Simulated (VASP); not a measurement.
# LiMg2 (R32) in VASP: further runs, part 2 of 2

VASP 6.6.1. The steps go on from the part before.

## Step 3: Relaxation of cell and atoms, LDA

This run uses another cell than the first one, of 21.74 Å³/atom.

Contents of INCAR:

```
  PREC = Accurate
  ENCUT = 600
  EDIFF = 1E-6
  ISMEAR = 0
  SIGMA = 0.1
  LREAL = F
  LASPH = T
  NELM = 100
  ALGO = Normal
  ISIF = 3
  LWAVE = F
  LCHARG = F
  GGA = CA
  IBRION = 2
  NSW = 70
  EDIFFG = -0.005
```

Contents of KPOINTS:

```
regular mesh
0
Gamma
  9 9 9
```

Contents of POSCAR:

```
LiMg2
1.0
    2.7336962420      1.5783002612      5.0381449162
   -2.7336962420      1.5783002612      5.0381449162
    0.0000000000     -3.1566005224      5.0381449162
Li Mg
2 4
Direct
    0.8333802494      0.8333802494      0.8333802494
    0.1666197506      0.1666197506      0.1666197506
    0.3301407178      0.0000000000      0.6698592822
    0.0000000000      0.6698592822      0.3301407178
    0.5000000000      0.5000000000      0.5000000000
    0.6698592822      0.3301407178      0.0000000000
```

Potentials or basis: VASP PAW LDA potentials, release 64 (Li_sv, Mg).

On the command line:

```
$ cat potpaw_LDA.64/Li_sv/POTCAR potpaw_LDA.64/Mg/POTCAR > POTCAR
$ mpirun -np 1 vasp_std > vasp.out
```

OUTCAR:

```text
PREC = Accurate
   ENCUT = 600
   EDIFF = 1E-6
   ISMEAR = 0
   LREAL = F
   LASPH = T
   NELM = 100
   ISIF = 3
   GGA = CA
   IBRION = 2
   NSW = 70
   EDIFFG = -0.005

 ion  position               nearest neighbor table
   1  0.833  0.833  0.833-   3 3.10   4 3.10   6 3.10   4 3.11   6 3.11   3 3.11
   2  0.167  0.167  0.167-   3 3.10   4 3.10   6 3.10   3 3.11   6 3.11   4 3.11
   3  0.330  0.000  0.670-   1 3.10   2 3.10   5 3.11   5 3.11   2 3.11   1 3.11   4 3.13   6 3.13
                             6 3.17   4 3.17   4 3.17   6 3.17
   4  0.000  0.670  0.330-   1 3.10   2 3.10   5 3.11   5 3.11   1 3.11   2 3.11   3 3.13   6 3.13
                             6 3.17   3 3.17   3 3.17   6 3.17
   5  0.500  0.500  0.500-   4 3.11   3 3.11   6 3.11   6 3.11   3 3.11   4 3.11
   6  0.670  0.330  0.000-   1 3.10   2 3.10   5 3.11   5 3.11   1 3.11   2 3.11   4 3.13   3 3.13
                             4 3.17   3 3.17   3 3.17   4 3.17

  LATTYP: Found a trigonal (rhomboedric) cell.
 ALAT       =     5.9453369168
 COS(alpha) =     0.5771585380

  Lattice vectors:

 A1 = (   2.7336962420,   1.5783002612,   5.0381449162)
 A2 = (  -2.7336962420,   1.5783002612,   5.0381449162)
 A3 = (   0.0000000000,  -3.1566005224,   5.0381449162)

Analysis of symmetry for initial positions (statically):
=====================================================================
 Subroutine PRICEL returns:
 Original cell was already a primitive cell.

 Routine SETGRP: Setting up the symmetry group for a
 trigonal (rhombohedral) supercell.

 Subroutine GETGRP returns: Found  6 space group operations
 (whereof  6 operations were pure point group operations)
 out of a pool of 12 trial point group operations.

The static configuration has the point symmetry D_3 .

Analysis of symmetry for dynamics (positions and initial velocities):
=====================================================================
 Subroutine PRICEL returns:
 Original cell was already a primitive cell.

 Routine SETGRP: Setting up the symmetry group for a
 trigonal (rhombohedral) supercell.
[... 153 lines left out ...]

 number of electron      14.0000001 magnetization

 Free energy of the ion-electron system (eV)
  ---------------------------------------------------
  ext. energy  EPLUGINS =         0.00000000
  ---------------------------------------------------
  free energy    TOTEN  =       -11.52462336 eV

  energy without entropy =      -11.51067849  energy(sigma->0) =      -11.51765092

------------------------ aborting loop because EDIFF is reached ----------------------------------------

  FORCE on cell =-STRESS in cart. coord.  units (eV):
  Direction    XX          YY          ZZ          XY          YZ          ZX
  --------------------------------------------------------------------------------------
  -------------------------------------------------------------------------------------
  Total       -1.6231185     -1.6231185     -1.6580110      0.0000000     -0.0000000      0.0000000
  in kB      -19.9388006    -19.9388006    -20.3674279      0.0000000     -0.0000000      0.0000000
  external PRESSURE =     -20.0816763 kB  Pullay stress =       0.0000000 kB
[... 107 lines left out ...]
--------------------------------------- Ionic step        4  -------------------------------------------

 number of electron      14.0000002 magnetization

 Free energy of the ion-electron system (eV)
  ---------------------------------------------------
  ext. energy  EPLUGINS =         0.00000000
  ---------------------------------------------------
  free energy    TOTEN  =       -11.58529833 eV

  energy without entropy =      -11.57182263  energy(sigma->0) =      -11.57856048

 E-fermi :   2.1630     XC(G=0):  -8.4973

 val. band max:        2.1497946270   @ k =  -0.3333  -0.3333   0.2222
 cond. band min:       2.1650491128   @ k =   0.4444   0.4444   0.4444
 fundamental gap:      0.0152544857
 Fermi energy:         2.1630012109

 k-point     1 :       0.0000    0.0000    0.0000
  band No.  band energies     occupation
      1     -43.1125      2.00000
      2     -43.1028      2.00000
      3      -4.1611      2.00000
      4       1.1047      2.00000
      5       2.2193      0.42575
      6       2.7187      0.00000
      7       2.7187      0.00000
      8       2.7387      0.00000
      9       2.8534      0.00000
     10       2.9836      0.00000
     11       2.9836      0.00000
[... 309 lines left out ...]
 k-point    24 :       0.4444    0.4444    0.0000
  band No.  band energies     occupation
      1     -43.1095      2.00000
      2     -43.1059      2.00000
      3      -2.4569      2.00000
      4      -1.4626      2.00000
      5      -0.0971      2.00000
      6       0.5907      2.00000
      7       0.6791      2.00000
      8       1.2326      2.00000
      9       5.6349      0.00000
     10       6.0604      0.00000
     11       6.5566      0.00000

 [... further k-points ...]

------------------------ aborting loop because EDIFF is reached ----------------------------------------

  FORCE on cell =-STRESS in cart. coord.  units (eV):
  Direction    XX          YY          ZZ          XY          YZ          ZX
  --------------------------------------------------------------------------------------
  -------------------------------------------------------------------------------------
  Total       -0.0092913     -0.0092913      0.0229041      0.0000000      0.0000000      0.0000000
  in kB       -0.1227375     -0.1227375      0.3025621      0.0000000      0.0000000      0.0000000
  external PRESSURE =       0.0190290 kB  Pullay stress =       0.0000000 kB
[... 21 lines left out ...]
  FREE ENERGIE OF THE ION-ELECTRON SYSTEM (eV)
  ---------------------------------------------------
  free  energy   TOTEN  =       -11.5852983322 eV

  energy  without entropy=      -11.5718226282  energy(sigma->0) =      -11.57856048

 reached required accuracy - stopping structural energy minimisation
```

It took 2.7 min on 1 thread of Intel Xeon 6975P-C (Granite Rapids), shared host; peak memory 0.36 GiB.

Results:

| Quantity | Value |
| --- | --- |
| Free energy | -11.5853 eV |
| Relaxed volume | 20.21 Å³/atom |
| Relaxed cell | a = 5.802 Å, b = 5.802 Å, c = 5.802 Å, α = 54.77°, β = 54.77°, γ = 54.77° |
| Space group after relaxing (to 0.1 Å) | R32 (No. 155) |
| Energy gained by relaxing | 10.1 meV/atom |
| Ionic steps | 4 |
| Pressure after relaxing | 0.0 GPa |
| Largest force after relaxing | 0.005 eV/Å |
| Band gap on the k mesh | zero (bands 7 and 8 overlap by 1.64 eV) |

Forces in eV/Å, atoms in the order of the input:
```
Li   0.000  0.000 -0.005
Li   0.000  0.000  0.005
Mg  -0.002 -0.003  0.000
Mg  -0.002  0.003  0.000
Mg   0.000  0.000  0.000
Mg   0.003  0.000  0.000
```

The path:
```tsv
step	energy change (eV)	largest force (eV/Å)	pressure (GPa)	volume (Å³)
1	0.0000	0.0094	-2.01	130.43
2	-0.0479	0.0037	-0.98	125.35
3	-0.0606	0.0047	-0.06	121.53
4	-0.0607	0.0046	0.00	121.29
```

Final structure:
```xyz
6
Lattice="2.6688 1.5408 4.9159 -2.6688 1.5408 4.9159 0.0000 -3.0816 4.9159" Properties=species:S:1:pos:R:3 pbc="T T T"
Li    0.0000    0.0000   12.2901
Li    0.0000    0.0000    2.4575
Mg    0.8815   -1.5549    4.9159
Mg   -1.7873    0.0141    4.9159
Mg    0.0000    0.0000    7.3738
Mg    0.9058    1.5408    4.9159
```

Caveat: the cutoff is under 1.25 times the usual one of these potentials, so pressure, stress and relaxed cells hold a basis-set (Pulay) error.
